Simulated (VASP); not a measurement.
# Zn (P6_3/mmc) in VASP: elastic constants with PBE

Aim: the elastic constants of Zn with PBE.

Program: VASP 6.6.1. These are calculated values, not measurements. Logs are shortened: lines on timing, memory, paths and dates and some standing lists are left out, and cuts for length are marked.

### 1 The cell of the first run

Symmetry: P6_3/mmc, No. 194, hexagonal system. The conventional cell has a = 2.637 Å, b = 2.637 Å, c = 5.094 Å, α = 90.00°, β = 90.00°, γ = 120.00°. Zn (site symmetry -6m2) has 12 Zn at 2.64 to 2.97 Å within 3.5 Å.

### 2 Elastic constants, PBE

Contents of INCAR:

```
ALGO     = Normal         # electronic algorithm
EDIFF    = 1E-8           # SCF threshold, eV
ENCUT    = 500            # plane-wave cutoff, eV
GGA      = PE             # functional
GGA_COMPAT= F            
IBRION   = 6              # ionic algorithm
ISIF     = 3              # what is computed and relaxed
ISMEAR   = -1             # smearing method
LASPH    = T              # aspherical terms in the spheres
LCHARG   = F              # write CHGCAR
LREAL    = F              # projectors in reciprocal space
LWAVE    = F              # write WAVECAR
NBANDS   = 19             # bands
NELM     = 120            # most SCF steps
NFREE    = 2            
NSW      = 1              # ionic steps
POTIM    = 0.015          # step
PREC     = Accurate       # precision mode
SIGMA    = 0.15           # smearing width, eV
```

Contents of KPOINTS:

```
k-points
0
Gamma
  18 18 10
```

Contents of POSCAR:

```
Zn
1.0
    2.6368218066      0.0000000000      0.0000000000
   -1.3184109033      2.2835546698      0.0000000000
    0.0000000000      0.0000000000      5.0944298457
Zn
2
Direct
    0.3333333333      0.6666666667      0.2500000000
    0.6666666667      0.3333333333      0.7500000000
```

Potentials or basis: VASP PAW PBE potentials, release 64 (Zn).

Run with:

```console
cat potpaw_PBE.64/Zn/POTCAR > POTCAR
mpirun -np 1 vasp_std > vasp.out
```

OUTCAR:

```text
EDIFF = 1E-8
   ENCUT = 500
   GGA = PE
   IBRION = 6
   ISIF = 3
   ISMEAR = -1
   LASPH = T
   LREAL = F
   NELM = 120
   NFREE = 2
   NSW = 1
   POTIM = 0.015
   PREC = Accurate

 ion  position               nearest neighbor table
   1  0.333  0.667  0.250-   2 2.97   2 2.97   2 2.97   2 2.97   2 2.97   2 2.97
   2  0.667  0.333  0.750-   1 2.97   1 2.97   1 2.97   1 2.97   1 2.97   1 2.97

  LATTYP: Found a hexagonal cell.
 ALAT       =     2.6368218066
 C/A-ratio  =     1.9320341757

  Lattice vectors:

 A1 = (   2.6368218066,   0.0000000000,   0.0000000000)
 A2 = (  -1.3184109033,   2.2835546698,   0.0000000000)
 A3 = (   0.0000000000,   0.0000000000,   5.0944298457)

Analysis of symmetry for initial positions (statically):
=====================================================================
 Subroutine PRICEL returns:
 Original cell was already a primitive cell.

 Routine SETGRP: Setting up the symmetry group for a
 hexagonal supercell.

 Subroutine GETGRP returns: Found 24 space group operations
 (whereof 12 operations were pure point group operations)
 out of a pool of 24 trial point group operations.

The static configuration has the point symmetry D_3d.
 The point group associated with its full space group is D_6h.

Analysis of symmetry for dynamics (positions and initial velocities):
=====================================================================
 Subroutine PRICEL returns:
 Original cell was already a primitive cell.

 Routine SETGRP: Setting up the symmetry group for a
 hexagonal supercell.

 Subroutine GETGRP returns: Found 24 space group operations
 (whereof 12 operations were pure point group operations)
 out of a pool of 24 trial point group operations.

The dynamic configuration has the point symmetry D_3d.
 The point group associated with its full space group is D_6h.

 Subroutine INISYM returns: Found 24 space group operations
 (whereof 12 operations are pure point group operations),
 and found     1 'primitive' translations

----------------------------------------------------------------------------------------

                                     Primitive cell

  volume of cell :      30.6752

  direct lattice vectors                    reciprocal lattice vectors
     2.636821807  0.000000000  0.000000000     0.379244436  0.218956877  0.000000000
    -1.318410903  2.283554670  0.000000000     0.000000000  0.437913755  0.000000000
     0.000000000  0.000000000  5.094429846     0.000000000  0.000000000  0.196292820

  length of vectors
     2.636821807  2.636821807  5.094429846     0.437913755  0.437913755  0.196292820

  position of ions in fractional coordinates (direct lattice)
     0.333333333  0.666666667  0.250000000
     0.666666667  0.333333333  0.750000000

  ion indices of the primitive-cell ions
   primitive index   ion index
                 1           1
                 2           2

----------------------------------------------------------------------------------------

 KPOINTS: k-points

Automatic generation of k-mesh.
 Grid dimensions read from file:
 generate k-points for:   18   18   10
[... 116 lines left out ...]

  FORCE on cell =-STRESS in cart. coord.  units (eV):
  Direction    XX          YY          ZZ          XY          YZ          ZX
  --------------------------------------------------------------------------------------
  -------------------------------------------------------------------------------------
  Total        0.0786720      0.0786720      0.0169147      0.0000000     -0.0000000      0.0000000
  in kB        4.1090645      4.1090645      0.8834594      0.0000000     -0.0000000      0.0000000
  external PRESSURE =       3.0338628 kB  Pullay stress =       0.0000000 kB
[... 89 lines left out ...]
  FREE ENERGIE OF THE ION-ELECTRON SYSTEM (eV)
  ---------------------------------------------------
  free  energy   TOTEN  =        -2.2289437672 eV

  energy  without entropy=       -2.2013758270  energy(sigma->0) =       -2.21515980

[... ionic steps 4 to 14 ...]

--------------------------------------- Ionic step       15  -------------------------------------------

 number of electron      24.0000001 magnetization

------------------------ aborting loop because EDIFF is reached ----------------------------------------
[... 67 lines left out ...]
--------------------------------------- Ionic step       17  -------------------------------------------

 number of electron      24.0000007 magnetization

 Free energy of the ion-electron system (eV)
  ---------------------------------------------------
  ext. energy  EPLUGINS =         0.00000000
  ---------------------------------------------------
  free energy    TOTEN  =        -2.23426642 eV

  energy without entropy =       -2.20629774  energy(sigma->0) =       -2.22028208

 E-fermi :   3.0201     XC(G=0): -11.4971

 val. band max:        2.9845089012   @ k =  -0.2222   0.5556   0.3000
 cond. band min:       3.0377419845   @ k =   0.2778   0.2778   0.3000
 fundamental gap:      0.0532330834
 Fermi energy:         3.0201058426

 k-point     1 :       0.0000    0.0000    0.0000
  band No.  band energies     occupation
      1      -7.3003      2.00000
      2      -5.6180      2.00000
      3      -4.9088      2.00000
      4      -4.6391      2.00000
      5      -4.6391      2.00000
      6      -4.5989      2.00000
[... 505 lines left out ...]
      6      -4.4753      2.00000
[... 11 lines left out ...]
     18      15.9955      0.00000
     19      17.5518      0.00000

 [... further k-points ...]

------------------------ aborting loop because EDIFF is reached ----------------------------------------

  FORCE on cell =-STRESS in cart. coord.  units (eV):
  Direction    XX          YY          ZZ          XY          YZ          ZX
  --------------------------------------------------------------------------------------
  -------------------------------------------------------------------------------------
  Total        0.0797879      0.0797879      0.0199163      0.0000000      0.0000000      0.0000000
  in kB        4.1673471      4.1673471      1.0402338      0.0000000      0.0000000      0.0000000
  external PRESSURE =       3.1249760 kB  Pullay stress =       0.0000000 kB
[... 17 lines left out ...]
  FREE ENERGIE OF THE ION-ELECTRON SYSTEM (eV)
  ---------------------------------------------------
  free  energy   TOTEN  =        -2.2342664218 eV

  energy  without entropy=       -2.2062977400  energy(sigma->0) =       -2.22028208

 INTERNAL STRAIN TENSORS FROM STRAINED CELLS
 ============================================

 INTERNAL STRAIN TENSOR FOR ION    1 for displacements in x,y,z  (eV/Angst):
          X           Y           Z          XY          YZ          ZX
  --------------------------------------------------------------------------------
  x    -0.00000     0.00000     0.00000     0.18563    -0.00000    -0.00000
  y     0.19221    -0.21313    -0.00000    -0.00032     0.00002    -0.00008
  z     0.00000    -0.00000    -0.00000     0.00000     0.00142     0.00000

 INTERNAL STRAIN TENSORS FROM DISPLACED ATOMS
 ============================================

 INTERNAL STRAIN TENSOR FOR ION    1 for displacements in x,y,z  (eV/Angst):
          X           Y           Z          XY          YZ          ZX
  --------------------------------------------------------------------------------
  x     0.00000     0.00000     0.00000     0.19918     0.00000     0.00000
  y     0.19918    -0.19918     0.00000     0.00000     0.00000     0.00000
  z     0.00000    -0.00000     0.00000     0.00000    -0.00000     0.00000

 INTERNAL STRAIN TENSOR FOR ION    2 for displacements in x,y,z  (eV/Angst):
          X           Y           Z          XY          YZ          ZX
  --------------------------------------------------------------------------------
  x     0.00000     0.00000     0.00000    -0.19918     0.00000     0.00000
  y    -0.19918     0.19918     0.00000     0.00000     0.00000     0.00000
  z    -0.00000     0.00000     0.00000     0.00000     0.00000     0.00000

 Eigenvectors and eigenvalues of the dynamical matrix
 ----------------------------------------------------

   1 f  =    3.685645 THz    23.157590 2PiTHz  122.939882 cm-1    15.242596 meV
             X         Y         Z           dx          dy          dz
     -0.000000  1.522370  1.273607     0.000000    0.000000    0.707107
      1.318411  0.761185  3.820822    -0.000000   -0.000000   -0.707107
[... 11 lines left out ...]
   4 f  =    0.000000 THz     0.000000 2PiTHz    0.000001 cm-1     0.000000 meV
             X         Y         Z           dx          dy          dz
     -0.000000  1.522370  1.273607     0.035357   -0.310425    0.634339
      1.318411  0.761185  3.820822     0.035357   -0.310425    0.634339

   5 f/i=    0.000000 THz     0.000000 2PiTHz    0.000001 cm-1     0.000000 meV
             X         Y         Z           dx          dy          dz
     -0.000000  1.522370  1.273607    -0.099721    0.626575    0.312184
      1.318411  0.761185  3.820822    -0.099721    0.626575    0.312184

   6 f/i=    0.000000 THz     0.000000 2PiTHz    0.000001 cm-1     0.000000 meV
             X         Y         Z           dx          dy          dz
     -0.000000  1.522370  1.273607    -0.699146   -0.105069   -0.012448
      1.318411  0.761185  3.820822    -0.699146   -0.105069   -0.012448

--------------------------------------------------------------------------------------------------------

 ELASTIC MODULI CONTR FROM IONIC RELAXATION (kBar)
 Direction    XX          YY          ZZ          XY          YZ          ZX
 --------------------------------------------------------------------------------
 XX          -4.3946      4.3946      0.0000     -0.0000      0.0000      0.0000
 YY           4.3946     -4.3946      0.0000      0.0000     -0.0000      0.0000
 ZZ           0.0000      0.0000      0.0000      0.0000      0.0000      0.0000
 XY          -0.0000      0.0000      0.0000     -4.3946     -0.0000      0.0000
 YZ           0.0000     -0.0000      0.0000     -0.0000     -0.0000      0.0000
 ZX           0.0000      0.0000      0.0000      0.0000      0.0000      0.0000
 --------------------------------------------------------------------------------

 TOTAL ELASTIC MODULI (kBar)
 Direction    XX          YY          ZZ          XY          YZ          ZX
 --------------------------------------------------------------------------------
 XX        1857.0046    391.9746    368.2866     -0.0000      0.0000      0.0000
 YY         391.9746   1857.0046    368.2866      0.0000      0.0000     -0.0000
 ZZ         368.2866    368.2866    745.6724     -0.0000      0.0000      0.0000
 XY          -0.0000      0.0000      0.0000    732.5150     -0.0000      0.0000
 YZ           0.0000      0.0000      0.0000     -0.0000    310.8829      0.0000
 ZX           0.0000     -0.0000      0.0000     -0.0000      0.0000    310.8829
 --------------------------------------------------------------------------------
```

It took 65 min on 1 thread of Oxide Virtual Turin-like, shared host; peak memory 0.79 GiB.

Results:

| Item | Value |
| --- | --- |
| Voigt bulk modulus | 75 GPa |
| Highest phonon frequency at Γ | 123 cm⁻¹ |

Phonon frequencies in cm⁻¹ (negative: imaginary):
```tsv
q point	frequencies
(0.000, 0.000, 0.000)	0 0 0 63 63 123
```

Elastic tensor in Voigt notation (GPa, in the Cartesian axes of the cell as first typed):
```
186  40  37   0   0   0
 40 186  37   0   0   0
 37  37  75   0   0   0
  0   0   0  31   0   0
  0   0   0   0  31   0
  0   0   0   0   0  73
```

Clamped-ion elastic tensor (GPa):
```
186  39  37   0   0   0
 39 186  37   0   0   0
 37  37  75   0   0   0
  0   0   0  31   0   0
  0   0   0   0  31   0
  0   0   0   0   0  74
```

Pressure term: the cell is under a pressure of 0.30 GPa, the mean of the first three numbers on the first "in kB" line of OUTCAR. By convention, VASP's IBRION = 6 tables give the curvature of the energy in logarithmic strain, while the moduli and stability follow from the slopes of stress against strain. In a stressed cell the two differ by the pressure in the nine constants of the upper-left block (C11, C12, …, C33). So 0.30 GPa was added to those nine, and the others, such as C44, are unchanged. The table in the OUTCAR excerpt is as VASP printed it.
